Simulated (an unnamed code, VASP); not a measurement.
Two plane-wave programs on PtSe2

The input POSCAR:

```
PtSe2
1.0
    3.7768429078      0.0000000000      0.0000000000
   -1.8884214539      3.2708419042      0.0000000000
    0.0000000000      0.0000000000     30.0620632936
Pt Se
1 2
Direct
    0.0000000000      0.0000000000      0.2993806484
    0.3333333333      0.6666666667      0.3419396799
    0.6666666667      0.3333333333      0.2568216169
```

File INCAR.step1:

```
SYSTEM = PtSe2
  PREC = Accurate
  ENCUT = 520
  ISMEAR = 0
  SIGMA = 0.01
  LREAL = .False.
  LASPH = .True.
  NELM = 60
  LDIPOL = .True.
  IDIPOL = 3
  DIPOL = 0.5 0.5 0.299
  NBANDS = 18
  GGA = PE
  ALGO = Normal
  EDIFF = 1E-4
  LWAVE = .True.
  LCHARG = .False.
```

Contents of INCAR.step2:

```
SYSTEM = PtSe2
  PREC = Accurate
  ENCUT = 520
  EDIFF = 1E-6
  ISMEAR = 0
  SIGMA = 0.01
  LREAL = .False.
  LASPH = .True.
  NELM = 60
  ALGO = Normal
  ISIF = 2
  LWAVE = .False.
  LCHARG = .True.
  LDIPOL = .True.
  IDIPOL = 3
  DIPOL = 0.5 0.5 0.299
  METAGGA = R2SCAN
  LMIXTAU = .True.
  LELF = .True.
  LVHAR = .True.
  LVACPOTAV = .True.
  NBANDS = 18
  ISTART = 1
```

File KPOINTS:

```
regular mesh
0
Gamma
  12 12 1
  0 0 0
```

Input for the unnamed code:

```yaml
crystal:
  lattice:
    - [3.7768429078, 0.0, 0.0]
    - [-1.8884214539, 3.2708419042, 0.0]
    - [0.0, 0.0, 30.0620632936]
  atoms:
    - { symbol: Pt, position: [0.0, 0.0, 0.2993806484] }
    - { symbol: Se, position: [0.3333333333, 0.6666666667, 0.3419396799] }
    - { symbol: Se, position: [0.6666666667, 0.3333333333, 0.2568216169] }
  periodic: [true, true, false]
kpoints:
  mp_grid: { grid: [12, 12, 1] }
  band_path:
    path:
      - [0.0, 0.0, 0.0]
      - [0.5, 0.0, 0.0]
      - [0.3333333333, 0.3333333333, 0.0]
      - [0.2, 0.0, 0.0]
      - [0.140625, 0.145833, 0.0]
      - [0.0, 0.234375, 0.0]
    npoints: 1
hamiltonian:
  xc: r2scan
scf:
  occupations: { method: fixed }
  n_extra_bands: 4
output:
  forces: true
  stress: true
  eigenvalues: true
```

Change from the starting cell: hydrostatic strain +2.0%.

Alike in both runs: task single point; functional r2SCAN; k mesh 12 × 12 × 1; no spin polarisation.

```csv
,VASP,unnamed code
version,VASP 6.6.1,unnamed code
potentials or method,"VASP PAW PBE potentials, release 64 (Pt, Se)","plane waves, PAW"
plane-wave cutoff (eV),520,500
occupations,"gaussian, width 0.01 eV",fixed
valence electrons in the cell,22,50
```

```csv
,VASP,unnamed code,unnamed code less VASP
gap on the k mesh at the Fermi level (eV),1.55,1.56,+0.012
```

VASP's potentials were made for PBE, not for r2SCAN. VASP's potentials hold 22 valence electrons a cell and the unnamed code's 50, so a difference there can come from the potentials and not from the codes.

Spin-orbit coupling is off throughout.

Run times:

- unnamed code: 13 s of wall time on 2 threads of an AMD EPYC 7R13 (Zen 3), started by `dft run input.yaml --threads 2 --pin off --max-ram 20275MiB --backend cpu --events-out ev --progress --plain --runs-dir out`.

Each run was timed once on a host shared with other jobs, which can slow it. A run may also have computed things that aren't shown. The unnamed code was a development build.
